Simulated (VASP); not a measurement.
# In3GaN4 (P3m1) in VASP: further runs

The runs below take In3GaN4 through single point, with PBEsol.

Everything below comes from runs of VASP 6.6.1. Logs are shortened: lines on timing, memory, paths and dates and some standing lists are left out, and cuts for length are marked.

## (1) The cell of the first run

It takes space group P3m1 (No. 156, trigonal). The conventional cell has a = 3.493 Å, b = 3.493 Å, c = 11.355 Å, α = 90.00°, β = 90.00°, γ = 120.00°. In (site symmetry 3m) has 4 N at 2.15 to 2.17 Å within 2.9 Å. Within 2.8 Å of In (site symmetry 3m) lie 4 N at 2.15 to 2.18 Å. In (site symmetry 3m) has 4 N at 2.16 to 2.20 Å within 2.9 Å. Within 2.6 Å of Ga (site symmetry 3m) lie 4 N at 1.95 to 2.09 Å. N (site symmetry 3m) has 1 Ga at 1.95 Å and 3 In at 2.15 Å within 2.6 Å. Within 2.9 Å of N (site symmetry 3m) lie 4 In at 2.16 to 2.17 Å. Within 2.8 Å of N (site symmetry 3m) lie 3 Ga at 2.09 Å and 1 In at 2.20 Å. Within 2.9 Å of N (site symmetry 3m) lie 4 In at 2.15 to 2.18 Å.

## (2) Single point, PBEsol

INCAR reads:

```
SYSTEM = In3GaN4
  PREC = Accurate
  ENCUT = 600
  EDIFF = 1E-6
  ISMEAR = 0
  SIGMA = 0.1
  LREAL = .FALSE.
  LASPH = .TRUE.
  NELM = 120
  ALGO = Normal
  ISIF = 2
  LWAVE = .FALSE.
  LCHARG = .TRUE.
  GGA = PS
  LELF = .TRUE.
  LVHAR = .TRUE.
  NBANDS = 46
  GGA_COMPAT = .FALSE.
```

KPOINTS reads:

```
regular mesh
0
G
  6 6 2
  0 0 0
```

POSCAR reads:

```
In3GaN4
1.0
    3.4928801625      0.0000000000      0.0000000000
   -1.7464400812      3.0249229531      0.0000000000
    0.0000000000      0.0000000000     11.3548610000
In Ga N
3 1 4
Direct
    0.0000000000      0.0000000000      0.7495550000
    0.3333333300      0.6666666700      0.0084400000
    0.3333333300      0.6666666700      0.4905240000
    0.0000000000      0.0000000000      0.2467410000
    0.0000000000      0.0000000000      0.0747180000
    0.0000000000      0.0000000000      0.5581000000
    0.3333333300      0.6666666700      0.2964120000
    0.3333333300      0.6666666700      0.8163080000
```

Potentials or basis: VASP PAW PBE potentials, release 64 (In_d, Ga_d, N).

Command:

```sh
$ cat potpaw_PBE.64/In_d/POTCAR potpaw_PBE.64/Ga_d/POTCAR potpaw_PBE.64/N/POTCAR > POTCAR
$ mpirun -np 1 vasp_std > vasp.out
```

OUTCAR:

```text
SYSTEM = In3GaN4
   PREC = Accurate
   ENCUT = 600
   EDIFF = 1E-6
   ISMEAR = 0
   LREAL = .FALSE.
   LASPH = .TRUE.
   NELM = 120
   ISIF = 2
   GGA = PS

 ion  position               nearest neighbor table
   1  0.000  0.000  0.750-   8 2.15   8 2.15   8 2.15   6 2.17   2 3.56   2 3.56   2 3.56   3 3.57
                             3 3.57   3 3.57
   2  0.333  0.667  0.008-   5 2.15   5 2.15   5 2.15   8 2.18   4 3.37   4 3.37   4 3.37   1 3.56
                             1 3.56   1 3.56
   3  0.333  0.667  0.491-   6 2.16   6 2.16   6 2.16   7 2.20   4 3.42   4 3.42   4 3.42   1 3.57
                             1 3.57   1 3.57
   4  0.000  0.000  0.247-   5 1.95   7 2.09   7 2.09   7 2.09   2 3.37   2 3.37   2 3.37   3 3.42
                             3 3.42   3 3.42
   5  0.000  0.000  0.075-   4 1.95   2 2.15   2 2.15   2 2.15
   6  0.000  0.000  0.558-   3 2.16   3 2.16   3 2.16   1 2.17
   7  0.333  0.667  0.296-   4 2.09   4 2.09   4 2.09   3 2.20
   8  0.333  0.667  0.816-   1 2.15   1 2.15   1 2.15   2 2.18

  LATTYP: Found a hexagonal cell.
 ALAT       =     3.4928801625
 C/A-ratio  =     3.2508590251

  Lattice vectors:

 A1 = (   3.4928801625,   0.0000000000,   0.0000000000)
 A2 = (  -1.7464400812,   3.0249229531,   0.0000000000)
 A3 = (   0.0000000000,   0.0000000000,  11.3548610000)

Analysis of symmetry for initial positions (statically):
=====================================================================
 Subroutine PRICEL returns:
 Original cell was already a primitive cell.

 Routine SETGRP: Setting up the symmetry group for a
 hexagonal supercell.

 Subroutine GETGRP returns: Found  6 space group operations
 (whereof  6 operations were pure point group operations)
 out of a pool of 24 trial point group operations.

The static configuration has the point symmetry C_3v.

Analysis of symmetry for dynamics (positions and initial velocities):
=====================================================================
 Subroutine PRICEL returns:
 Original cell was already a primitive cell.

 Routine SETGRP: Setting up the symmetry group for a
 hexagonal supercell.

 Subroutine GETGRP returns: Found  6 space group operations
 (whereof  6 operations were pure point group operations)
 out of a pool of 24 trial point group operations.

The dynamic configuration has the point symmetry C_3v.

 Subroutine INISYM returns: Found  6 space group operations
 (whereof  6 operations are pure point group operations),
 and found     1 'primitive' translations

[... 101 lines left out ...]
   ISIF   =      2    stress and relaxation
   ISYM   =      2    0-nonsym 1-usesym 2-fastsym
   POTIM  = 0.5000    time-step for ionic-motion
   TEBEG  =    0.0;   TEEND  =   0.0 temperature during run
   PSTRESS=    0.0 pullay stress
   NELECT =      72.0000    total number of electrons
   NUPDOWN=      -1.0000    fix difference up-down
   EMIN   =  10.00;   EMAX   =-10.00  energy-range for DOS
   EFERMI =   0.00;   METHOD = LEGACY
   ISMEAR =     0;   SIGMA  =   0.10  broadening in eV -4-tet -1-fermi 0-gaus
   EFERMI_NEDOS =   21; number of points for ismear=-14 and -15
   IALGO  =     38    algorithm
   IMIX   =      4    mixing-type and parameters
     AMIX     =   0.40;   BMIX     =  1.00
     AMIX_MAG =   1.60;   BMIX_MAG =  1.00
  volume/ion in A,a.u.               =      15.00       101.20
  Fermi-wavevector in a.u.,A,eV,Ry     =   1.380890  2.609504 25.944364  1.906857
  Thomas-Fermi vector in A             =   2.505725
   LORBIT       =      0    0 simple, 1 ext, 2 COOP (PROOUT), +10 PAW based schemes
   GGA     = PS    functional components
   LHFCALC =     F    Hartree Fock is set to
   AEXX    =    0.0000 exact exchange contribution
   IVDW    =     0    specifies the selected vdW correction
   LEPSILON=     F    determine dielectric tensor
   LRPA    =     F    only Hartree local field effects (RPA)
 non-spin polarized calculation
 Gauss-broadening in eV      SIGMA  =   0.10
  energy-cutoff  :      600.00
  volume of cell :      119.97
 maximum number of plane-waves:      4026
 NGX is ok and might be reduce to    28
   NGX = 13   NGY = 13   NGZ = 45

 number of electron      72.0000009 magnetization

 Free energy of the ion-electron system (eV)
  ---------------------------------------------------
  ext. energy  EPLUGINS =         0.00000000
  ---------------------------------------------------
  free energy    TOTEN  =       -47.35142510 eV

  energy without entropy =      -47.34916099  energy(sigma->0) =      -47.35029305

 E-fermi :   5.8158     XC(G=0): -10.9625

 val. band max:        5.7974904989   @ k =   0.0000   0.0000   0.0000
 cond. band min:       7.0443681127   @ k =   0.0000   0.0000   0.5000
 fundamental gap:      1.2468776138
 Fermi energy:         5.8158496179

 k-point     1 :       0.0000    0.0000    0.0000
  band No.  band energies     occupation
      1      -9.0312      2.00000
      2      -8.8841      2.00000
      3      -8.7842      2.00000
      4      -8.7549      2.00000
      5      -7.8445      2.00000
      6      -7.8445      2.00000
[... 675 lines left out ...]
     45      12.7901      0.00000
     46      13.1203      0.00000

------------------------ aborting loop because EDIFF is reached ----------------------------------------

  FORCE on cell =-STRESS in cart. coord.  units (eV):
  Direction    XX          YY          ZZ          XY          YZ          ZX
  --------------------------------------------------------------------------------------
  -------------------------------------------------------------------------------------
  Total       -3.6355032     -3.6355032     -3.5317902     -0.0000000      0.0000000      0.0000000
  in kB      -48.5506765    -48.5506765    -47.1656310     -0.0000000      0.0000000      0.0000000
  external PRESSURE =     -48.0889946 kB  Pullay stress =       0.0000000 kB

 VOLUME and BASIS-vectors are now :
 -----------------------------------------------------------------------------
  energy-cutoff  :      600.00
  volume of cell :      119.97
      direct lattice vectors                 reciprocal lattice vectors
     3.492880163  0.000000000  0.000000000     0.286296682  0.165293466  0.000000000
    -1.746440081  3.024922953  0.000000000     0.000000000  0.330586932  0.000000000
     0.000000000  0.000000000 11.354861000     0.000000000  0.000000000  0.088068009

 POSITION                                       TOTAL-FORCE (eV/Angst)
 -----------------------------------------------------------------------------------
      0.00000      0.00000      8.51109         0.000000      0.000000      0.001713
     -0.00000      2.01662      0.09584        -0.000000      0.000000      0.049805
     -0.00000      2.01662      5.56983         0.000000     -0.000000     -0.008828
      0.00000      0.00000      2.80171         0.000000      0.000000     -0.075924
      0.00000      0.00000      0.84841         0.000000     -0.000000      0.010089
      0.00000      0.00000      6.33715         0.000000      0.000000     -0.050479
     -0.00000      2.01662      3.36572        -0.000000      0.000000      0.020735
     -0.00000      2.01662      9.26906        -0.000000      0.000000      0.052890
 -----------------------------------------------------------------------------------
    total drift:                                0.000032     -0.000019     -0.000551

  FREE ENERGIE OF THE ION-ELECTRON SYSTEM (eV)
  ---------------------------------------------------
  free  energy   TOTEN  =       -47.3514251023 eV

  energy  without entropy=      -47.3491609922  energy(sigma->0) =      -47.35029305
```

Run time: 2.5 min. Hardware: 1 thread of Oxide Virtual Turin-like, shared host; peak memory 0.27 GiB.

Results:

- Free energy: -47.3514 eV
- Pressure: -4.8 GPa
- Largest force: 0.076 eV/Å
- Band gap on the k mesh: zero (filled and empty bands touch)

Forces in eV/Å, atoms in the order of the input:
```
In   0.000  0.000  0.002
In   0.000  0.000  0.050
In   0.000  0.000 -0.009
Ga   0.000  0.000 -0.076
N    0.000  0.000  0.010
N    0.000  0.000 -0.050
N    0.000  0.000  0.021
N    0.000  0.000  0.053
```

Stress tensor (GPa, compression positive):
```
-4.86  0.00  0.00
 0.00 -4.86  0.00
 0.00  0.00 -4.72
```

Caveat: the cell stands under tension; semilocal functionals underestimate gaps, and a narrow one can read as zero; the PAW data sets were made with another functional, which shifts forces and pressure a little; spin-orbit coupling is left out, which moves the levels of the heavy elements.

## (3) Single point, PBEsol

This run uses another cell than the first one, of 14.45 Å³/atom.

INCAR reads:

```
ALGO     = Normal         # electronic algorithm
EDIFF    = 1E-6           # SCF threshold, eV
ENCUT    = 600            # plane-wave cutoff, eV
GGA      = PS             # functional
GGA_COMPAT= False        
ISIF     = 2              # what is computed and relaxed
ISMEAR   = 0              # smearing method
LASPH    = True           # aspherical terms in the spheres
LCHARG   = True           # write CHGCAR
LELF     = True           # ELF
LREAL    = False          # projectors in reciprocal space
LVHAR    = True         
LWAVE    = False          # write WAVECAR
NBANDS   = 46             # bands
NELM     = 120            # most SCF steps
PREC     = Accurate       # precision mode
SIGMA    = 0.1            # smearing width, eV
```

KPOINTS reads:

```
k-points
0
Gamma
  12 12 4
```

POSCAR reads:

```
In3GaN4
1.0
    3.4471776018      0.0000000000      0.0000000000
   -1.7235888009      2.9853433745      0.0000000000
    0.0000000000      0.0000000000     11.2359364519
In Ga N
3 1 4
Direct
    0.0000000000      0.0000000000      0.7493479481
    0.3333333333      0.6666666667      0.0086619468
    0.3333333333      0.6666666667      0.4898340215
    0.0000000000      0.0000000000      0.2468741492
    0.0000000000      0.0000000000      0.0751037456
    0.0000000000      0.0000000000      0.5578120629
    0.3333333333      0.6666666667      0.2960726378
    0.3333333333      0.6666666667      0.8170914881
```

Potentials or basis: VASP PAW PBE potentials, release 64 (In_d, Ga_d, N).

Command:

```sh
$ cat potpaw_PBE.64/In_d/POTCAR potpaw_PBE.64/Ga_d/POTCAR potpaw_PBE.64/N/POTCAR > POTCAR
$ mpirun -np 1 vasp_std > vasp.out
```

OUTCAR:

```text
EDIFF = 1E-6
   ENCUT = 600
   GGA = PS
   ISIF = 2
   ISMEAR = 0
   LASPH = True
   LREAL = False
   NELM = 120
   PREC = Accurate

 ion  position               nearest neighbor table
   1  0.000  0.000  0.749-   8 2.13   8 2.13   8 2.13   6 2.15   2 3.53   2 3.53   2 3.53   3 3.53
                             3 3.53   3 3.53
   2  0.333  0.667  0.009-   5 2.13   5 2.13   5 2.13   8 2.15   4 3.34   4 3.34   4 3.34   1 3.53
                             1 3.53   1 3.53
   3  0.333  0.667  0.490-   6 2.13   6 2.13   6 2.13   7 2.18   4 3.38   4 3.38   4 3.38   1 3.53
[... 1395 lines left out ...]
  Total        0.0173210      0.0173210     -0.0273131     -0.0000000     -0.0000000     -0.0000000
  in kB        0.2400030      0.2400030     -0.3784557     -0.0000000     -0.0000000     -0.0000000
  external PRESSURE =       0.0338501 kB  Pullay stress =       0.0000000 kB

 VOLUME and BASIS-vectors are now :
 -----------------------------------------------------------------------------
  energy-cutoff  :      600.00
  volume of cell :      115.63
      direct lattice vectors                 reciprocal lattice vectors
     3.447177602  0.000000000  0.000000000     0.290092393  0.167484921  0.000000000
    -1.723588801  2.985343375  0.000000000     0.000000000  0.334969843  0.000000000
     0.000000000  0.000000000 11.235936452     0.000000000  0.000000000  0.089000147

 POSITION                                       TOTAL-FORCE (eV/Angst)
 -----------------------------------------------------------------------------------
      0.00000      0.00000      8.41963         0.000000     -0.000000     -0.000236
     -0.00000      1.99023      0.09733        -0.000000     -0.000000     -0.001930
     -0.00000      1.99023      5.50374         0.000000     -0.000000      0.001784
      0.00000      0.00000      2.77386        -0.000000      0.000000     -0.028517
      0.00000      0.00000      0.84386        -0.000000     -0.000000      0.029522
      0.00000      0.00000      6.26754        -0.000000      0.000000      0.000084
     -0.00000      1.99023      3.32665         0.000000     -0.000000     -0.001110
     -0.00000      1.99023      9.18079         0.000000      0.000000      0.000404
 -----------------------------------------------------------------------------------
    total drift:                                0.000000     -0.000000     -0.000308

  FREE ENERGIE OF THE ION-ELECTRON SYSTEM (eV)
  ---------------------------------------------------
  free  energy   TOTEN  =       -47.4281662900 eV

  energy  without entropy=      -47.4276746323  energy(sigma->0) =      -47.42792046
```

OSZICAR:

```text
N       E                     dE             d eps       ncg     rms          rms(c)
DAV:   1     0.893242904294E+03    0.89324E+03   -0.36404E+04  6498   0.259E+03
DAV:   2     0.128973406774E+03   -0.76427E+03   -0.73357E+03  6380   0.663E+02
DAV:   3    -0.397124406311E+02   -0.16869E+03   -0.16361E+03  7256   0.257E+02
DAV:   4    -0.550616446801E+02   -0.15349E+02   -0.15192E+02  8432   0.772E+01
DAV:   5    -0.554258451678E+02   -0.36420E+00   -0.36337E+00  8218   0.137E+01    0.192E+01
DAV:   6    -0.472842617755E+02    0.81416E+01   -0.27308E+01 10606   0.574E+01    0.123E+01
DAV:   7    -0.475370459369E+02   -0.25278E+00   -0.42959E+00  7128   0.119E+01    0.446E+00
DAV:   8    -0.474585603367E+02    0.78486E-01   -0.35749E-01  9968   0.493E+00    0.232E+00
DAV:   9    -0.474314184806E+02    0.27142E-01   -0.78068E-02 10070   0.364E+00    0.598E-01
DAV:  10    -0.474279793058E+02    0.34392E-02   -0.11615E-02  9972   0.119E+00    0.291E-01
DAV:  11    -0.474280372715E+02   -0.57966E-04   -0.50504E-03 10366   0.497E-01    0.176E-01
DAV:  12    -0.474281997732E+02   -0.16250E-03   -0.39150E-04  9732   0.183E-01    0.555E-02
DAV:  13    -0.474281689592E+02    0.30814E-04   -0.99221E-05  9618   0.153E-01    0.329E-02
DAV:  14    -0.474281658071E+02    0.31521E-05   -0.53022E-05  9646   0.434E-02    0.132E-02
DAV:  15    -0.474281662900E+02   -0.48290E-06   -0.47854E-06  7544   0.215E-02
   1 F= -.47428166E+02 E0= -.47427920E+02  d E =-.491658E-03
```

It took 11 min on 1 thread of Oxide Virtual Turin-like, shared host; peak memory 0.48 GiB.

Results:

* Free energy: -47.4282 eV
* Pressure: 0.0 GPa
* Largest force: 0.030 eV/Å
* Band gap on the k mesh: zero (filled and empty bands touch)

Forces on the atoms (eV/Å):
```
In   0.000  0.000  0.000
In   0.000  0.000 -0.002
In   0.000  0.000  0.002
Ga   0.000  0.000 -0.029
N    0.000  0.000  0.030
N    0.000  0.000  0.000
N    0.000  0.000 -0.001
N    0.000  0.000  0.000
```

Levels at points of the mesh, in eV from the Fermi level:
| k point | band 34 | band 35 | band 36 | band 37 | band 38 | band 39 |
| --- | --- | --- | --- | --- | --- | --- |
| (0.00, 0.00, 0.00) | -0.29 | -0.13 | -0.07 | -0.07 | 2.21 | 2.57 |
| (0.50, 0.00, 0.00) | -1.71 | -1.69 | -0.97 | 3.11 | 3.36 | 3.86 |
| (0.00, 0.00, 0.50) | -0.31 | -0.14 | -0.14 | 1.23 | 1.36 | 2.61 |
| (0.50, 0.00, 0.50) | -1.51 | -1.31 | -1.16 | 2.97 | 3.24 | 3.95 |

Caveat: semilocal functionals underestimate gaps, and a narrow one can read as zero; the PAW data sets were made with another functional, which shifts forces and pressure a little; spin-orbit coupling is left out, which moves the levels of the heavy elements.

(Part 1 of 2 ends here.)

The gap in the log of VASP goes by the Fermi energy; the results here count the filled bands.